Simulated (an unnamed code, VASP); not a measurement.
## LiF: VASP beside the unnamed code

```xyz
2
Lattice="-0.0624 2.1446 2.1446 2.1446 -0.0624 2.1446 2.0822 2.0822 0.0000" Properties=species:S:1:pos:R:3 pbc="T T T"
Li    0.0000    0.0000   -0.0240
F     1.0411    1.0411    1.0963
```

Change from the starting cell: shear_xy strain -5.8%.

Alike in both runs: task single point; functional HSE06; k mesh 8 × 8 × 8; no spin polarisation.

|  | VASP | unnamed code |
| --- | --- | --- |
| version | VASP 6.6.1 | unnamed code |
| potentials or method | VASP PAW PBE potentials, release 64 (Li_sv, F) | plane waves, PAW |
| plane-wave cutoff (eV) | 520 | 420 |
| occupations | gaussian, width 0.01 eV | fixed |
| valence electrons in the cell | 10 | 10 |

|  | VASP | unnamed code | unnamed code less VASP |
| --- | --- | --- | --- |
| gap on the k mesh at the Fermi level (eV) | 9.96 | 9.98 | +0.025 |
| rms of the force components (eV/Å) | 0.004 | 0.007 | +0.0027 |

Atom by atom the forces differ by 0.003 eV/Å (rms over components). The unnamed code's warnings: stress exchange threshold loose, stress scf threshold loose.

Noted on VASP's run: the cutoff is under 1.25 times that of the potentials, so the pressure is a little rough.

Cost of the runs:

|  | VASP | unnamed code |
| --- | --- | --- |
| wall time | not given | 65 s |
| run on | 2 cores (one MPI rank each) | 4 threads |
| processor | Intel Xeon Platinum 8259CL (Skylake/Cascade Lake) | not recorded |
| launch command | `mpirun -np 2 vasp_std > vasp.out` | `dft run input.yaml --threads 4 --pin off --max-ram 3686MiB --backend cpu --events-out ev --progress --plain --runs-dir out` |

Each run was timed once on a shared host, so it is rough. A run may also have computed things that aren't shown. The unnamed code was a development build.
